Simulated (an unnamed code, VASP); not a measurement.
## Two plane-wave programs on Be3Bi

```xyz
8
Lattice="7.1261 0.0000 0.0000 -3.5630 6.1714 0.0000 0.0000 0.0000 5.1013" Properties=species:S:1:pos:R:3 pbc="T T T"
Be    3.5630    0.0000    1.0366
Be   -1.7815    3.0857    1.0366
Be    1.7815    3.0857    1.0366
Be    3.5630    0.0000    4.0647
Be   -1.7815    3.0857    4.0647
Be    1.7815    3.0857    4.0647
Bi    3.5630    2.0571    2.5507
Bi    0.0000    4.1142    2.5507
```

Alike in both runs: functional PBE; k mesh 6 × 6 × 4; occupations gaussian, width 0.1 eV; no spin polarisation.

The unnamed code relaxed the structure, and its values are those at the end. VASP's run is a single point on that final structure, the one shown.

|  | VASP | unnamed code |
| --- | --- | --- |
| version | VASP 6.6.1 | unnamed code |
| potentials or method | VASP PAW PBE potentials, release 64 (Be, Bi_d) | scalar-relativistic, plane waves, PAW |
| plane-wave cutoff (eV) | 600 | 420 |
| valence electrons in the cell | 42 | 42 |

```tsv
	VASP	unnamed code	unnamed code less VASP
gap on the k mesh at the Fermi level (eV)	none	none	-
pressure (GPa)	-0.1	-0.1	0.00
rms of the force components (eV/Å)	0.016	0.014	-0.0014
```

A gap of «none» marks a metal or a gap that the smearing closes. With one functional, cell and mesh, what is left measures potentials, basis and numerics.

Spin-orbit coupling is off throughout.

How long it took:

|  | unnamed code | VASP |
| --- | --- | --- |
| wall time | 118 s | not given |
| run on | 1 thread | 1 core |
| processor | Intel Xeon Platinum 8259CL (Skylake/Cascade Lake) | Intel Xeon 6975P-C (Granite Rapids) |
| launch command | `dft run input.yaml --threads 1 --pin off --max-ram 2560MiB --backend cpu --events-out ev --progress --plain --runs-dir out` | `mpirun -np 1 vasp_std > vasp.out` |

Each time is that of a single run on a shared host, so it is rough. The unnamed code's time covers its whole relaxation, of 12 steps. The unnamed code was a development build.
